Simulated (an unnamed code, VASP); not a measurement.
# Two plane-wave programs on Fe

```xyz
1
Lattice="0.0000 1.6875 1.6875 1.6875 0.0000 1.6875 1.6875 1.6875 0.0000" Properties=species:S:1:pos:R:3 pbc="T T T"
Fe    0.0000    0.0000    0.0000
```

Alike in both runs: functional LDA; k mesh 15 × 15 × 15; occupations fermi-dirac, width 0.1 eV; no spin polarisation.

The unnamed code relaxed the structure, and its values are those at the end. VASP's run is a single point on that final structure, the one shown.

```csv
,VASP,unnamed code
version,VASP 6.6.1,unnamed code
potentials or method,"VASP PAW LDA potentials, release 64 (Fe), cutoff 520 eV","plane waves (420 eV) with PAW, scalar-relativistic"
valence electrons in the cell,8,16
```

```csv
,VASP,unnamed code,unnamed code less VASP
pressure (GPa),-0.3,0.0,+0.26
```

LDA's correlation is that of Perdew and Zunger in VASP and of Perdew and Wang (1992) in the unnamed code. VASP's potentials hold 8 valence electrons a cell and the unnamed code's 16, so a difference there can come from the potentials and not from the codes.

Run times:

|  | unnamed code | VASP |
| --- | --- | --- |
| wall time | 3.6 s | not given |
| run on | 2 threads | 1 core |
| processor | Arm Neoverse V2 | AMD EPYC 7R13 |
| launch command | not recorded | `mpirun -np 1 vasp_std > vasp.out` |

Each time is that of a single run on a host shared with other jobs, which can slow it. The unnamed code's time covers its whole relaxation, of 8 steps. The unnamed code was a development build.
